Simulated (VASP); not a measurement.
# AlN in VASP: notebook, part 2 of 2

VASP 6.6.1.

### Step 4. Dielectric tensor, r2SCAN (epitaxial 111 strain -3.0%)

File INCAR:

```
PREC = Accurate
ENCUT = 520
EDIFF = 1E-8
ISMEAR = 0
SIGMA = 0.01
LREAL = False
LASPH = True
NELM = 80
ALGO = Normal
ISIF = 2
LWAVE = False
LCHARG = False
METAGGA = R2SCAN
LMIXTAU = True
LCALCEPS = True
```

File KPOINTS:

```
Automatic mesh
0
Gamma
  10 10 10
```

File POSCAR:

```
AlN
1.0
    0.0461478504      2.0044502490      2.0044502490
    2.0044502490      0.0461478504      2.0044502490
    2.0044502490      2.0044502490      0.0461478504
Al N
1 1
Direct
    0.0000000000      0.0000000000      0.0000000000
    0.5000000000      0.5000000000      0.5000000000
```

Potentials or basis: VASP PAW PBE potentials, release 64 (Al, N).

On the command line:

```sh
$ cat potpaw_PBE.64/Al/POTCAR potpaw_PBE.64/N/POTCAR > POTCAR
$ mpirun -np 1 vasp_std > vasp.out
```

OUTCAR:

```text
PREC = Accurate
   ENCUT = 520
   EDIFF = 1E-8
   ISMEAR = 0
   LREAL = False
   LASPH = True
   NELM = 80
   ISIF = 2
   METAGGA = R2SCAN

 ion  position               nearest neighbor table
   1  0.000  0.000  0.000-   2 1.98   2 1.98   2 1.98   2 1.98   2 1.98   2 1.98
   2  0.500  0.500  0.500-   1 1.98   1 1.98   1 1.98   1 1.98   1 1.98   1 1.98

  LATTYP: Found a trigonal (rhomboedric) cell.
 ALAT       =     2.8350963344
 COS(alpha) =     0.5228841209

  Lattice vectors:

 A1 = (   0.0461478504,   2.0044502490,   2.0044502490)
 A2 = (   2.0044502490,   0.0461478504,   2.0044502490)
 A3 = (   2.0044502490,   2.0044502490,   0.0461478504)

Analysis of symmetry for initial positions (statically):
=====================================================================
 Subroutine PRICEL returns:
 Original cell was already a primitive cell.

 Routine SETGRP: Setting up the symmetry group for a
 trigonal (rhombohedral) supercell.

 Subroutine GETGRP returns: Found 12 space group operations
 (whereof 12 operations were pure point group operations)
 out of a pool of 12 trial point group operations.

The static configuration has the point symmetry D_3d.

Analysis of symmetry for dynamics (positions and initial velocities):
=====================================================================
 Subroutine PRICEL returns:
 Original cell was already a primitive cell.

 Routine SETGRP: Setting up the symmetry group for a
 trigonal (rhombohedral) supercell.

 Subroutine GETGRP returns: Found 12 space group operations
 (whereof 12 operations were pure point group operations)
 out of a pool of 12 trial point group operations.
[... 414 lines left out ...]
  band No.  band energies     occupation
      1      -5.1525      2.00000
      2       4.3204      2.00000
      3       7.7241      2.00000
      4       7.8492      2.00000
      5   10000.0000      0.00000
      6   10000.0000      0.00000
      7   10000.0000      0.00000
      8   10000.0000      0.00000

 [... further k-points ...]

------------------------ aborting loop because EDIFF is reached ----------------------------------------

            Ionic dipole moment: p[ion]=(   -10.13762   -10.13762   -10.13762 ) |e| Angst

 Total electronic dipole moment: p[elc]=(     0.00005     0.00005     0.00309 ) |e| Angst

 MACROSCOPIC STATIC DIELECTRIC TENSOR (including local field effects)
 ------------------------------------------------------
           4.592353     0.061624     0.061624
           0.061624     4.592353     0.061624
           0.061624     0.061624     4.592353
 ------------------------------------------------------

 PIEZOELECTRIC TENSOR (including local field effects) (e Angst)
          XX          YY          ZZ          XY          YZ          ZX
  --------------------------------------------------------------------------------
  x     0.00000     0.00000     0.00000     0.00000     0.00000     0.00000
  y     0.00000     0.00000     0.00000     0.00000     0.00000     0.00000
  z     0.00000     0.00000     0.00000     0.00000     0.00000     0.00000

 PIEZOELECTRIC TENSOR (including local field effects) (C/m^2)
          XX          YY          ZZ          XY          YZ          ZX
  --------------------------------------------------------------------------------
  x     0.00000     0.00000     0.00000     0.00000     0.00000     0.00000
  y     0.00000     0.00000     0.00000     0.00000     0.00000     0.00000
  z     0.00000     0.00000     0.00000     0.00000     0.00000     0.00000

 BORN EFFECTIVE CHARGES (including local field effects) (in |e|, cummulative output)
 ---------------------------------------------------------------------------------
 ion    1
    1     2.88890     0.02289     0.02289
    2     0.02289     2.88890     0.02289
    3     0.02289     0.02289     2.88890
 ion    2
    1    -2.88890    -0.02289    -0.02289
    2    -0.02289    -2.88890    -0.02289
    3    -0.02289    -0.02289    -2.88890

  FORCE on cell =-STRESS in cart. coord.  units (eV):
  Direction    XX          YY          ZZ          XY          YZ          ZX
  --------------------------------------------------------------------------------------
  -------------------------------------------------------------------------------------
  Total        1.6223009      1.6223009      1.6223009     -0.8530741     -0.8530741     -0.8530741
  in kB      167.1423306    167.1423306    167.1423306    -87.8904740    -87.8904740    -87.8904740
  external PRESSURE =     167.1423306 kB  Pullay stress =       0.0000000 kB

 VOLUME and BASIS-vectors are now :
 -----------------------------------------------------------------------------
  energy-cutoff  :      520.00
  volume of cell :       15.55
      direct lattice vectors                 reciprocal lattice vectors
     0.046147850  2.004450249  2.004450249    -0.258228848  0.252417516  0.252417516
     2.004450249  0.046147850  2.004450249     0.252417516 -0.258228848  0.252417516
     2.004450249  2.004450249  0.046147850     0.252417516  0.252417516 -0.258228848

 POSITION                                       TOTAL-FORCE (eV/Angst)
 -----------------------------------------------------------------------------------
      0.00000      0.00000      0.00000        -0.000000      0.000000     -0.000000
      2.02752      2.02752      2.02752         0.000000     -0.000000      0.000000
 -----------------------------------------------------------------------------------
    total drift:                               -0.000000     -0.000000      0.000000

  FREE ENERGIE OF THE ION-ELECTRON SYSTEM (eV)
  ---------------------------------------------------
  free  energy   TOTEN  =       -18.8239153921 eV

  energy  without entropy=      -18.8239153921  energy(sigma->0) =      -18.82391539
```

OSZICAR:

```text
N       E                     dE             d eps       ncg     rms          rms(c)
DAV:   1     0.400969855932E+01    0.40097E+01   -0.44434E+03  1960   0.891E+02
DAV:   2    -0.221375601586E+02   -0.26147E+02   -0.24959E+02  2408   0.154E+02
DAV:   3    -0.224963503771E+02   -0.35879E+00   -0.35879E+00  2224   0.227E+01
[... 13 lines left out ...]
DMP:   8    -0.188239152961E+02   -0.81782E-07   -0.74854E-07  2256   0.141E-06   0.898E-07
DMP:   9    -0.188239153448E+02   -0.48728E-07   -0.41487E-07  2256   0.736E-07   0.580E-07
DMP:  10    -0.188239153720E+02   -0.27174E-07   -0.21465E-07  2256   0.366E-07   0.328E-07
DMP:  11    -0.188239153858E+02   -0.13752E-07   -0.10257E-07  2256   0.177E-07   0.152E-07
DMP:  12    -0.188239153921E+02   -0.63138E-08   -0.47439E-08  2256   0.877E-08   0.595E-08
   1 F= -.18823915E+02 E0= -.18823915E+02  d E =-.385086E-15
```

stdout:

```text
POSCAR found type information on POSCAR AlN
 POSCAR found :  2 types and       2 ions
 scaLAPACK will be used
 -----------------------------------------------------------------------------
[... 92 lines left out ...]
 p_tot=( -0.101E+02 -0.101E+02 -0.101E+02 )
dp_tot=(  0.550E-04  0.550E-04  0.312E-02 )  diag[e(oo)]=(    ---      ---    4.63092 )
 p_tot=( -0.101E+02 -0.101E+02 -0.101E+02 )
dp_tot=(  0.540E-04  0.540E-04  0.309E-02 )  diag[e(oo)]=(    ---      ---    4.59841 )
 p_tot=( -0.101E+02 -0.101E+02 -0.101E+02 )
dp_tot=(  0.533E-04  0.533E-04  0.309E-02 )  diag[e(oo)]=(    ---      ---    4.59008 )
 final diagonalization full
 p_tot=( -0.101E+02 -0.101E+02 -0.101E+02 )
dp_tot=(  0.529E-04  0.529E-04  0.309E-02 )  diag[e(oo)]=(    ---      ---    4.59232 )
```

Wall time 23 min (1 thread of AMD EPYC 9R45 (Zen 5), shared host); peak memory 0.28 GiB.

Results:

```yaml
Band_gap_on_the_k_mesh: 5.39 eV (least direct gap 7.18 eV)
Electronic_dielectric_tensor_diagonal: 4.59
Born_charges_mean_of_the_diagonal: Al +2.89; N -2.89 e
```

Electronic dielectric tensor:
```
4.59 0.06 0.06
0.06 4.59 0.06
0.06 0.06 4.59
```

Born effective charge tensors (e):
atom 1, Al
```
2.89 0.02 0.02
0.02 2.89 0.02
0.02 0.02 2.89
```
atom 2, N
```
-2.89 -0.02 -0.02
-0.02 -2.89 -0.02
-0.02 -0.02 -2.89
```

Dipole moments of the cell (e·Å, modulo the quantum): ionic -10.138, -10.138, -10.138; electronic 0.000, 0.000, 0.003

Caveat: the cell differs from its parent crystal (epitaxial 111 strain -3.0%); the structure was generated, so it needn't be the stable form of AlN; the PAW data sets were made with another functional, which shifts forces and pressure a little.

### Step 5. Dielectric tensor, r2SCAN (epitaxial 111 strain +2.0%)

File INCAR:

```
SYSTEM = AlN
  PREC = Accurate
  ENCUT = 520
  EDIFF = 1E-8
  ISMEAR = 0
  SIGMA = 0.01
  LREAL = .FALSE.
  LASPH = .TRUE.
  NELM = 80
  ALGO = Normal
  ISIF = 2
  LWAVE = .FALSE.
  LCHARG = .FALSE.
  METAGGA = R2SCAN
  LMIXTAU = .TRUE.
  LCALCEPS = .TRUE.
```

File KPOINTS:

```
Automatic mesh
0
G
  10 10 10
  0 0 0
```

File POSCAR:

```
AlN
1.0
   -0.0305421262      2.0287036950      2.0287036950
    2.0287036950     -0.0305421262      2.0287036950
    2.0287036950      2.0287036950     -0.0305421262
Al N
1 1
Direct
    0.0000000000      0.0000000000      0.0000000000
    0.5000000000      0.5000000000      0.5000000000
```

Potentials or basis: VASP PAW PBE potentials, release 64 (Al, N).

On the command line:

```sh
$ cat potpaw_PBE.64/Al/POTCAR potpaw_PBE.64/N/POTCAR > POTCAR
$ mpirun -np 1 vasp_std > vasp.out
```

OUTCAR:

```text
SYSTEM = AlN
   PREC = Accurate
   ENCUT = 520
   EDIFF = 1E-8
   ISMEAR = 0
   LREAL = .FALSE.
   LASPH = .TRUE.
   NELM = 80
   ISIF = 2
   METAGGA = R2SCAN

 ion  position               nearest neighbor table
   1  0.000  0.000  0.000-   2 2.04   2 2.04   2 2.04   2 2.04   2 2.04   2 2.04
   2  0.500  0.500  0.500-   1 2.04   1 2.04   1 2.04   1 2.04   1 2.04   1 2.04

  LATTYP: Found a trigonal (rhomboedric) cell.
 ALAT       =     2.8691828428
 COS(alpha) =     0.4848900530

  Lattice vectors:

 A1 = (  -0.0305421262,   2.0287036950,   2.0287036950)
 A2 = (   2.0287036950,  -0.0305421262,   2.0287036950)
 A3 = (   2.0287036950,   2.0287036950,  -0.0305421262)

Analysis of symmetry for initial positions (statically):
=====================================================================
 Subroutine PRICEL returns:
 Original cell was already a primitive cell.

 Routine SETGRP: Setting up the symmetry group for a
 trigonal (rhombohedral) supercell.

 Subroutine GETGRP returns: Found 12 space group operations
[... 462 lines left out ...]
 PIEZOELECTRIC TENSOR (including local field effects) (C/m^2)
          XX          YY          ZZ          XY          YZ          ZX
  --------------------------------------------------------------------------------
  x     0.00000     0.00000     0.00000     0.00000     0.00000     0.00000
  y     0.00000     0.00000     0.00000     0.00000     0.00000     0.00000
  z     0.00000     0.00000     0.00000     0.00000     0.00000     0.00000

 BORN EFFECTIVE CHARGES (including local field effects) (in |e|, cummulative output)
 ---------------------------------------------------------------------------------
 ion    1
    1     2.96889    -0.01601    -0.01601
    2    -0.01601     2.96889    -0.01601
    3    -0.01601    -0.01601     2.96889
 ion    2
    1    -2.96889     0.01601     0.01601
    2     0.01601    -2.96889     0.01601
    3     0.01601     0.01601    -2.96889

  FORCE on cell =-STRESS in cart. coord.  units (eV):
  Direction    XX          YY          ZZ          XY          YZ          ZX
  --------------------------------------------------------------------------------------
  -------------------------------------------------------------------------------------
  Total       -1.0890198     -1.0890198     -1.0890198      0.5024398      0.5024398      0.5024398
  in kB     -102.1792915   -102.1792915   -102.1792915     47.1423365     47.1423365     47.1423365
  external PRESSURE =    -102.1792915 kB  Pullay stress =       0.0000000 kB

 VOLUME and BASIS-vectors are now :
 -----------------------------------------------------------------------------
  energy-cutoff  :      520.00
  volume of cell :       17.08
      direct lattice vectors                 reciprocal lattice vectors
    -0.030542126  2.028703695  2.028703695    -0.240965746  0.244648934  0.244648934
     2.028703695 -0.030542126  2.028703695     0.244648934 -0.240965746  0.244648934
     2.028703695  2.028703695 -0.030542126     0.244648934  0.244648934 -0.240965746

 POSITION                                       TOTAL-FORCE (eV/Angst)
 -----------------------------------------------------------------------------------
      0.00000      0.00000      0.00000         0.000000     -0.000000     -0.000000
      2.01343      2.01343      2.01343        -0.000000      0.000000      0.000000
 -----------------------------------------------------------------------------------
    total drift:                               -0.000000     -0.000000      0.000000

  FREE ENERGIE OF THE ION-ELECTRON SYSTEM (eV)
  ---------------------------------------------------
  free  energy   TOTEN  =       -18.8642450102 eV

  energy  without entropy=      -18.8642450102  energy(sigma->0) =      -18.86424501
```

OSZICAR:

```text
N       E                     dE             d eps       ncg     rms          rms(c)
DAV:   1     0.539771868872E+01    0.53977E+01   -0.43219E+03  1952   0.879E+02
DAV:   2    -0.221191682686E+02   -0.27517E+02   -0.25495E+02  2520   0.149E+02
DAV:   3    -0.225242441787E+02   -0.40508E+00   -0.40508E+00  2192   0.237E+01
[... 13 lines left out ...]
DMP:   8    -0.188642449031E+02   -0.92271E-07   -0.81511E-07  2256   0.157E-06   0.893E-07
DMP:   9    -0.188642449560E+02   -0.52852E-07   -0.46666E-07  2256   0.864E-07   0.583E-07
DMP:  10    -0.188642449869E+02   -0.30878E-07   -0.25084E-07  2256   0.434E-07   0.372E-07
DMP:  11    -0.188642450030E+02   -0.16093E-07   -0.11951E-07  2256   0.206E-07   0.180E-07
DMP:  12    -0.188642450102E+02   -0.72697E-08   -0.55845E-08  2256   0.104E-07   0.688E-08
   1 F= -.18864245E+02 E0= -.18864245E+02  d E =-.156761E-14
```

Wall time 23 min (1 thread of AMD EPYC 9R45 (Zen 5), shared host); peak memory 0.3 GiB.

What came out:

| Quantity | Value |
| --- | --- |
| Band gap on the k mesh | 4.89 eV (least direct gap 5.80 eV) |
| Electronic dielectric tensor (diagonal) | 4.83 |
| Born charges (mean of the diagonal) | Al +2.97; N -2.97 e |

Electronic dielectric tensor:
```
 4.83 -0.04 -0.04
-0.04  4.83 -0.04
-0.04 -0.04  4.83
```

Born effective charge tensors (e):
atom 1, Al
```
 2.97 -0.02 -0.02
-0.02  2.97 -0.02
-0.02 -0.02  2.97
```
atom 2, N
```
-2.97  0.02  0.02
 0.02 -2.97  0.02
 0.02  0.02 -2.97
```

Dipole moments of the cell (e·Å, modulo the quantum): ionic -10.067, -10.067, -10.067; electronic 0.000, 0.000, 0.004

Caveat: the cell differs from its parent crystal (epitaxial 111 strain +2.0%); the structure was generated, so it needn't be the stable form of AlN; the PAW data sets were made with another functional, which shifts forces and pressure a little.

### Step 6. Summary

```csv
cell,gap on the mesh (eV)
"a = 2.855 Å, angles 60.0°, 2 atoms",5.53
"a = 2.829 Å, angles 58.0°, 2 atoms",5.23
"a = 2.835 Å, angles 58.5°, 2 atoms",5.39
"a = 2.869 Å, angles 61.0°, 2 atoms",4.89
```

Alike in all rows: task dielectric tensor; level r2SCAN; potentials or basis VASP PAW PBE potentials, release 64 (Al, N); no spin polarisation; k mesh 10 × 10 × 10; cutoff (eV) 520; smearing gaussian 0.01 eV.

Caveats: the structure was generated, so it needn't be the stable form of AlN; the PAW data sets were made with another functional, which shifts forces and pressure a little.

Total energies depend on the potentials used, so only differences within one code and one set of settings carry meaning.
